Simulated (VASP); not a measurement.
# CaTlSnH (P1) in VASP: single point with PBE

Aim: the single point of CaTlSnH with PBE.

Everything below comes from runs of VASP 6.6.1. Logs are shortened: lines on timing, memory, paths and dates and some standing lists are left out, and cuts for length are marked.

**1. The cell of the first run**

The typed cell holds 4 atoms: a = 4.483 Å, b = 4.465 Å, c = 5.100 Å, α = 90.57°, β = 91.36°, γ = 60.54°.

**2. Single point, PBE**

Input file POSCAR:

```
CaTlSnH
1.0
    2.2638092300      3.8686526800     -0.0534209500
   -2.2464436200      3.8586264900     -0.0224049200
   -0.0351376600     -0.0495949900      5.0993121800
H Sn Tl Ca
1 1 1 1
Direct
    0.6695840000      0.6677680000      0.9642940000
    0.3450130000      0.3187510000      0.4465770000
    0.6563880000      0.6838200000      0.6244430000
    0.0181650000      0.9905370000      0.9966680000
```

Input file INCAR.step1:

```
SYSTEM = CaTlSnH
  PREC = Accurate
  ENCUT = 520
  EDIFF = 1E-6
  ISMEAR = 1
  SIGMA = 0.0484
  LREAL = .FALSE.
  LASPH = .TRUE.
  NELM = 100
  ALGO = Fast
  ISIF = 2
  LWAVE = .FALSE.
  LCHARG = .TRUE.
  GGA = PE
  NBANDS = 27
```

Input file KPOINTS.step1:

```
Automatic mesh
0
Gamma
  5 5 4
  0.5 0.5 0.5
```

Input file INCAR.step2:

```
SYSTEM = CaTlSnH
  PREC = Accurate
  ENCUT = 520
  EDIFF = 1E-6
  ISMEAR = -5
  SIGMA = 0.0484
  LREAL = .FALSE.
  LASPH = .TRUE.
  NELM = 100
  ALGO = Fast
  ISIF = 2
  LWAVE = .FALSE.
  LCHARG = .FALSE.
  GGA = PE
  LORBIT = 10
  NBANDS = 27
  NEDOS = 1001
  ICHARG = 11
```

Input file KPOINTS.step2:

```
regular mesh
0
G
  8 8 6
  0 0 0
```

Potentials or basis: VASP PAW PBE potentials, release 64 (H, Sn_d, Tl_d, Ca_sv).

Started as:

```bash
$ cat potpaw_PBE.64/H/POTCAR potpaw_PBE.64/Sn_d/POTCAR potpaw_PBE.64/Tl_d/POTCAR potpaw_PBE.64/Ca_sv/POTCAR > POTCAR
$ cp INCAR.step1 INCAR
$ cp KPOINTS.step1 KPOINTS
$ mpirun -np 1 vasp_std > vasp.out
$ cp INCAR.step2 INCAR
$ cp KPOINTS.step2 KPOINTS
$ mpirun -np 1 vasp_std > vasp.out
```

OUTCAR:

```text
SYSTEM = CaTlSnH
   PREC = Accurate
   ENCUT = 520
   EDIFF = 1E-6
   ISMEAR = -5
   LREAL = .FALSE.
   LASPH = .TRUE.
   NELM = 100
   ISIF = 2
   GGA = PE
   LORBIT = 10
   ICHARG = 11

 ion  position               nearest neighbor table
   1  0.670  0.668  0.964-   3 1.73
   2  0.345  0.319  0.447-   3 2.63   3 2.75   3 2.86   4 3.38
   3  0.656  0.684  0.624-   1 1.73   2 2.63   2 2.75   2 2.86   4 3.16   4 3.18   4 3.29
   4  0.018  0.991  0.997-   3 3.16   3 3.18   3 3.29   2 3.38

  LATTYP: Found a triclinic cell.
 ALAT       =     4.4649758463
 B/A-ratio  =     2.0549060136
 C/A-ratio  =     1.0101668616
 COS(alpha) =     0.0038418344
 COS(beta)  =     0.5011569035
 COS(gamma) =     0.7213845016

  Lattice vectors:

 A1 = (   2.2464436200,  -3.8586264900,   0.0224049200)
 A2 = (   0.0177720500,  -7.6776841800,  -5.0234863100)
 A3 = (   4.5102528500,   0.0100261900,  -0.0310160300)

Analysis of symmetry for initial positions (statically):
=====================================================================
 Subroutine PRICEL returns:
 Original cell was already a primitive cell.

 Routine SETGRP: Setting up the symmetry group for a
 triclinic supercell.

 Subroutine GETGRP returns: Found  1 space group operations
 (whereof  1 operations were pure point group operations)
 out of a pool of  2 trial point group operations.

The static configuration has the point symmetry C_1 .

Analysis of symmetry for dynamics (positions and initial velocities):
=====================================================================
 Subroutine PRICEL returns:
 Original cell was already a primitive cell.

 Routine SETGRP: Setting up the symmetry group for a
 triclinic supercell.

 Subroutine GETGRP returns: Found  1 space group operations
 (whereof  1 operations were pure point group operations)
 out of a pool of  2 trial point group operations.

The dynamic configuration has the point symmetry C_1 .

 Subroutine INISYM returns: Found  1 space group operations
 (whereof  1 operations are pure point group operations),
 and found     1 'primitive' translations

----------------------------------------------------------------------------------------

                                     Primitive cell

  volume of cell :      88.8475

  direct lattice vectors                    reciprocal lattice vectors
     2.263809230  3.868652680 -0.053420950     0.221449544  0.128941270  0.002779994
    -2.246443620  3.858626490 -0.022404920    -0.222007673  0.129907964 -0.000266319
    -0.035137660 -0.049594990  5.099312180     0.001344491  0.001921581  0.196132833

  length of vectors
     4.482650955  4.464975846  5.099674404     0.256268375  0.257222777  0.196146854

  position of ions in fractional coordinates (direct lattice)
     0.669584000  0.667768000  0.964294000
     0.345013000  0.318751000  0.446577000
     0.656388000  0.683820000  0.624443000
     0.018165000  0.990537000  0.996668000

  ion indices of the primitive-cell ions
   primitive index   ion index
                 1           1
                 2           2
                 3           3
                 4           4

----------------------------------------------------------------------------------------

 KPOINTS: regular mesh

Automatic generation of k-mesh.
 Grid dimensions read from file:
 generate k-points for:    8    8    6

 Generating k-lattice:

  Cartesian coordinates                     Fractional coordinates (reciprocal lattice)
     0.027681193  0.016117659  0.000347499     0.125000000 -0.000000000  0.000000000
    -0.027750959  0.016238496 -0.000033290     0.000000000  0.125000000 -0.000000000
     0.000224082  0.000320264  0.032688805     0.000000000  0.000000000  0.166666667

  Length of vectors
     0.032033547  0.032152847  0.032691142

  Shift w.r.t. Gamma in fractional coordinates (k-lattice)
     0.000000000  0.000000000  0.000000000

 TETIRR: Found   1152 inequivalent tetrahedra from     2304

 Subroutine IBZKPT returns following result:
 ===========================================

 Found    196 irreducible k-points:

 Following reciprocal coordinates:
            Coordinates               Weight
  0.000000  0.000000  0.000000      1.000000
  0.125000 -0.000000  0.000000      2.000000
  0.250000 -0.000000  0.000000      2.000000
  0.375000 -0.000000  0.000000      2.000000
  0.500000 -0.000000  0.000000      1.000000
 -0.000000  0.125000 -0.000000      2.000000
[... 16 lines left out ...]
  0.125000  0.375000  0.000000      2.000000
  0.250000  0.375000  0.000000      2.000000
 [... further k-points ...]
   k-points           NKPTS =    196   k-points in BZ     NKDIM =    196   number of bands    NBANDS=     27
   number of dos      NEDOS =   1001   number of ions     NIONS =      4
   total plane-waves  NPLWV =  51840
   dimension x,y,z NGX =    36 NGY =   36 NGZ =   40
   dimension x,y,z NGXF=    72 NGYF=   72 NGZF=   80
   ions per type =               1   1   1   1
   NGX,Y,Z   is equivalent  to a cutoff of  13.35, 13.40, 13.04 a.u.
   NGXF,Y,Z  is equivalent  to a cutoff of  26.70, 26.81, 26.08 a.u.
 SYSTEM =  CaTlSnH
   PREC   = accura    normal or accurate (medium, high low for compatibility)
   ISTART =      0    job   : 0-new  1-cont  2-samecut
   ICHARG =     11    charge: 1-file 2-atom 10-const
   ISPIN  =      1    spin polarized calculation?
   LNONCOLLINEAR =      F non collinear calculations
   LSORBIT =      F    spin-orbit coupling
   LASPH  =      T    aspherical Exc in radial PAW
   ENCUT  =  520.0 eV  38.22 Ry    6.18 a.u.   8.33  8.30  9.48*2*pi/ulx,y,z
   NELM   =    100;   NELMIN=  2; NELMDL=  0     # of ELM steps
   EDIFF  = 0.1E-05   stopping-criterion for ELM
   LREAL  =      F    real-space projection
   EDIFFG = 0.1E-04   stopping-criterion for IOM
   NSW    =      0    number of steps for IOM
   IBRION =     -1    ionic relax: 0-MD 1-quasi-New 2-CG
   NFREE  =      0    steps in history (QN), initial steepest desc. (CG)
   ISIF   =      2    stress and relaxation
   ISYM   =      2    0-nonsym 1-usesym 2-fastsym
   POTIM  = 0.5000    time-step for ionic-motion
   TEBEG  =    0.0;   TEEND  =   0.0 temperature during run
   PSTRESS=    0.0 pullay stress
   NELECT =      38.0000    total number of electrons
   NUPDOWN=      -1.0000    fix difference up-down
   EMIN   =  10.00;   EMAX   =-10.00  energy-range for DOS
   EFERMI =   0.00;   METHOD = LEGACY
   ISMEAR =    -5;   SIGMA  =   0.05  broadening in eV -4-tet -1-fermi 0-gaus
   EFERMI_NEDOS =   21; number of points for ismear=-14 and -15
   IALGO  =     68    algorithm
   IMIX   =      4    mixing-type and parameters
     AMIX     =   0.40;   BMIX     =  1.00
     AMIX_MAG =   1.60;   BMIX_MAG =  1.00
  volume/ion in A,a.u.               =      22.21       149.89
  Fermi-wavevector in a.u.,A,eV,Ry     =   1.233448  2.330880 20.699838  1.521395
  Thomas-Fermi vector in A             =   2.368178
   LORBIT       =     10    0 simple, 1 ext, 2 COOP (PROOUT), +10 PAW based schemes
   GGA     = PE    functional components
   LHFCALC =     F    Hartree Fock is set to
   AEXX    =    0.0000 exact exchange contribution
   IVDW    =     0    specifies the selected vdW correction
   LEPSILON=     F    determine dielectric tensor
   LRPA    =     F    only Hartree local field effects (RPA)
 non-spin polarized calculation
 RMM-DIIS sequential band-by-band and
 Fermi weights with tetrahedron method with Bloechl corrections
  energy-cutoff  :      520.00
  volume of cell :       88.85
 maximum number of plane-waves:      2416
 NGX is ok and might be reduce to    36

 number of electron      38.0000004 magnetization

 Free energy of the ion-electron system (eV)
  ---------------------------------------------------
  ext. energy  EPLUGINS =         0.00000000
  ---------------------------------------------------
  free energy    TOTEN  =       -11.35589208 eV

  energy without entropy =      -11.35589208  energy(sigma->0) =      -11.35589208

 E-fermi :   6.4062     XC(G=0):  -9.6378

 val. band max:        6.5501987703   @ k =  -0.0000  -0.0000   0.5000
 cond. band min:       6.3287135705   @ k =  -0.3750  -0.3750   0.1667
 fundamental gap:     -0.2214851997
 Fermi energy:         6.4062290372

 k-point     1 :       0.0000    0.0000    0.0000
  band No.  band energies     occupation
      1     -36.0707      2.00000
      2     -17.1163      2.00000
      3     -17.0559      2.00000
      4     -17.0477      2.00000
      5     -15.3895      2.00000
      6     -15.3654      2.00000
[... 19 lines left out ...]
     26       9.7542      0.00000
     27       9.9482      0.00000

 k-point     2 :       0.1250   -0.0000    0.0000
  band No.  band energies     occupation
      1     -36.0705      2.00000
      2     -17.1162      2.00000
      3     -17.0606      2.00000
      4     -17.0488      2.00000
      5     -15.3893      2.00000
      6     -15.3657      2.00000
[... 19 lines left out ...]
     26      10.1215      0.00000
     27      10.7100      0.00000

 k-point     3 :       0.2500   -0.0000    0.0000
  band No.  band energies     occupation
      1     -36.0700      2.00000
      2     -17.1157      2.00000
      3     -17.0718      2.00000
      4     -17.0512      2.00000
      5     -15.3889      2.00000
      6     -15.3661      2.00000
[... 594 lines left out ...]
      1     -36.0696      2.00000
      2     -17.1152      2.00000
      3     -17.0702      2.00000
      4     -17.0624      2.00000
      5     -15.3943      2.00000
      6     -15.3632      2.00000
[... 19 lines left out ...]
     26      10.4615      0.00000
     27      11.0186      0.00000

 k-point    24 :       0.2500    0.3750    0.0000
  band No.  band energies     occupation
      1     -36.0695      2.00000
      2     -17.1153      2.00000
      3     -17.0737      2.00000
      4     -17.0596      2.00000
      5     -15.3924      2.00000
      6     -15.3646      2.00000
[... 19 lines left out ...]
     26      10.4461      0.00000
     27      11.0466      0.00000

 [... further k-points ...]

------------------------ aborting loop because EDIFF is reached ----------------------------------------

  FORCE on cell =-STRESS in cart. coord.  units (eV):
  Direction    XX          YY          ZZ          XY          YZ          ZX
  --------------------------------------------------------------------------------------
  -------------------------------------------------------------------------------------
  Total        3.9381952      3.7900151      4.3427166     -1.2244853     -0.0195119      1.0458419
  in kB       71.0170772     68.3449600     78.3117705    -22.0810200     -0.3518565     18.8595615
  external PRESSURE =      72.5579359 kB  Pullay stress =       0.0000000 kB

 VOLUME and BASIS-vectors are now :
 -----------------------------------------------------------------------------
  energy-cutoff  :      520.00
  volume of cell :       88.85
      direct lattice vectors                 reciprocal lattice vectors
     2.263809230  3.868652680 -0.053420950     0.221449544  0.128941270  0.002779994
    -2.246443620  3.858626490 -0.022404920    -0.222007673  0.129907964 -0.000266319
    -0.035137660 -0.049594990  5.099312180     0.001344491  0.001921581  0.196132833

 POSITION                                       TOTAL-FORCE (eV/Angst)
 -----------------------------------------------------------------------------------
     -0.01818      5.11923      4.86651         0.093985     -0.013782      1.826085
      0.04930      2.54253      2.25166        -1.217495      0.266309     -1.123339
     -0.07217      5.14697      3.13384         1.250811     -0.260500     -1.117789
     -2.21908      3.84296      5.05916        -0.127302      0.007974      0.415042
 -----------------------------------------------------------------------------------
    total drift:                                0.001054     -0.004248     -0.004187

  FREE ENERGIE OF THE ION-ELECTRON SYSTEM (eV)
  ---------------------------------------------------
  free  energy   TOTEN  =       -11.3558920757 eV

  energy  without entropy=      -11.3558920757  energy(sigma->0) =      -11.35589208

 total charge

# of ion       s       p       d       tot
------------------------------------------
    1        0.529   0.014   0.000   0.544
    2        1.165   1.293   9.962  12.419
    3        1.034   0.899   9.636  11.569
    4        2.026   5.832   0.246   8.104
--------------------------------------------------
tot          4.754   8.038  19.844  32.636
```

Wall time 16 min (1 thread of Intel Xeon Platinum 8488C (Sapphire Rapids), shared host); peak memory 0.62 GiB.

Results:

| Item | Value |
| --- | --- |
| Valence electrons inside the program's atomic spheres | H 0.54; Sn 12.42; Tl 11.57; Ca 8.10 |

Caveat: spin-orbit coupling is left out, which moves the levels of the heavy elements; tetrahedron occupations give inexact forces and stress in metals.
